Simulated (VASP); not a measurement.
Crystal: NaI.

```
Na I
1.0
    -0.06779    3.47540    3.47540
     3.47540   -0.06779    3.47540
     3.47540    3.47540   -0.06779
Na I
1 1
Direct
  0.99748 0.99748 0.99748
  0.25252 0.25252 0.25252
```

This cell differs from its parent crystal: strain along [111] -2.9%.

Base run:

- Program: VASP 6.6.1
- Functional: PBE
- Potentials or basis: VASP PAW PBE potentials, release 64 (Na_pv, I)
- Cutoff: 520 eV
- k mesh: 6 × 6 × 6
- Occupations: fermi-dirac, width 0.02 eV
- Spin: no spin polarisation

Its results: band gap on the k mesh 3.81 eV; pressure 0.8 GPa.

Problem. The run is repeated on the same cell with these changes: functional from PBE to r2SCAN; occupations from fermi-dirac, width 0.02 eV to gaussian, width 0.01 eV. What comes out?

Solution. Band gap on the k mesh 4.41 eV; pressure 0.3 GPa.

Caveats: the structure was generated, so it needn't be the stable form of NaI; spin-orbit coupling is left out, which moves the levels of the heavy elements; the PAW data sets were made with another functional, which shifts forces and pressure a little (at least some runs).

Wall time of the runs with 2 atoms in the input: PBE single point, 28 s; r2SCAN single point, 2.2 min. They ran on one MPI rank of AMD EPYC 9R45 (Zen 5). Launch command: `mpirun -np 1 vasp_std > vasp.out`. This isn't a like-for-like benchmark. The hosts were shared, so the times are rough.
